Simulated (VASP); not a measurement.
Crystal: GaN.

```
CELL_PARAMETERS angstrom
2.98064 0.00000 0.00000
-1.49032 2.58131 0.00000
0.00000 0.00000 2.68337
ATOMIC_POSITIONS crystal
Ga 0.66667 0.33333 0.50000
N 0.00000 0.00000 0.00000
```

- Program: VASP 6.6.1
- Task: relaxation of cell and atoms
- Functional: PBEsol-based global hybrid with 25 % exact exchange
- Potentials or basis: VASP PAW PBE potentials, release 64 (Ga_d, N)
- Cutoff: 600 eV
- k mesh: 5 × 5 × 5
- Occupations: fermi-dirac, width 0.05 eV
- Spin: no spin polarisation

At the start: pressure -14.9 GPa; volume 10.32 Å³/atom.

Where does the relaxation end?

Over 10 steps the energy falls by 37.4 meV/atom and the volume is 9.57 Å³/atom (-7.2 %); space group P-6m2 (No. 187, to 0.1 Å) before and after.

Step by step:
| step | energy change (eV) | largest force (eV/Å) | pressure (GPa) | volume (Å³) |
| --- | --- | --- | --- | --- |
| 1 | 0.0000 | 0.0000 | -14.86 | 20.65 |
| 2 | -0.0049 | 0.0001 | 18.78 | 17.91 |
| 3 | -0.0735 | 0.0001 | -0.25 | 19.18 |
| 4 | -0.0735 | 0.0001 | 0.36 | 19.15 |
| 5 | -0.0732 | 0.0000 | 0.36 | 19.09 |
| 6 | -0.0748 | 0.0000 | 0.22 | 19.12 |
| 7 | -0.0748 | 0.0000 | 0.24 | 19.13 |
| 8 | -0.0748 | 0.0000 | -0.33 | 19.16 |
| 9 | -0.0748 | 0.0001 | 0.15 | 19.15 |
| 10 | -0.0748 | 0.0000 | 0.01 | 19.15 |

Final structure:
```yaml
crystal:
  lattice:
    - [2.90082, 0.00000, 0.00000]
    - [-1.45041, 2.51219, 0.00000]
    - [0.00000, 0.00000, 2.62780]
  atoms:
    - { symbol: Ga, position: [0.66667, 0.33333, 0.50000] }
    - { symbol: N, position: [0.00000, 0.00000, 0.00000] }
```

Caveat: the k points lie up to 0.50 Å⁻¹ apart in the final cell; the PAW data sets were made with another functional, which shifts forces and pressure a little.

The VASP run behind this (2 atoms in its input) needed 2 h of wall time on one MPI rank of Intel Xeon Platinum 8488C (Sapphire Rapids). Launch command: `mpirun -np 1 vasp_std > vasp.out`. The host was shared with other jobs, which can slow a run.
